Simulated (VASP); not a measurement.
Write the native input for VASP 6.6.1 that does the following.

- Task: single point
- Functional: PBE
- Potentials or basis: VASP PAW PBE potentials, release 64 (Ti_sv, B)
- Cutoff: 520 eV
- k mesh: 8 × 8 × 8
- Occupations: gaussian, width 0.1 eV
- Spin: no spin polarisation
- Dipole correction: no
- Further INCAR settings: ALGO = Normal; EDIFF = 1e-06; NBANDS = 33

The structure of Ti3B4 lies in POSCAR:

```
Ti3B4
1.0
    4.5036676856      0.0000000000      0.0000000000
    0.0000000000      4.5036676856      0.0000000000
    0.0000000000      0.0000000000      4.5036676856
Ti B
3 4
Direct
    0.5000000000      0.5000000000      0.0000000000
    0.0000000000      0.5000000000      0.5000000000
    0.5000000000      0.0000000000      0.5000000000
    0.5000000000      0.5000000000      0.5000000000
    0.5000000000      0.0000000000      0.0000000000
    0.0000000000      0.5000000000      0.0000000000
    0.0000000000      0.0000000000      0.5000000000
```

One way to write it, as run:

INCAR

```
ALGO = Normal ; EDIFF = 1E-6
ENCUT = 520 ; GGA = PE
ISIF = 2 ; ISMEAR = 0
LASPH = T ; LCHARG = F
LREAL = F ; LWAVE = F
NBANDS = 33 ; NELM = 100
PREC = Accurate ; SIGMA = 0.1
```

KPOINTS

```
k-points
0
Gamma
  8 8 8
```

Potentials or basis: VASP PAW PBE potentials, release 64 (Ti_sv, B).

Command:

```console
$ cat potpaw_PBE.64/Ti_sv/POTCAR potpaw_PBE.64/B/POTCAR > POTCAR
$ mpirun -np 1 vasp_std > vasp.out
```

Results of the run:

```json
{
 "Pressure": "0.0 GPa",
 "Band gap on the k mesh": "zero (band 24 reaches 7.47 eV, above the bottom of band 25 at 4.63 eV)"
}
```

Run time: 94 s on 1 thread of AMD EPYC 9R45 (Zen 5), on a shared host, peak memory 0.2 GiB.
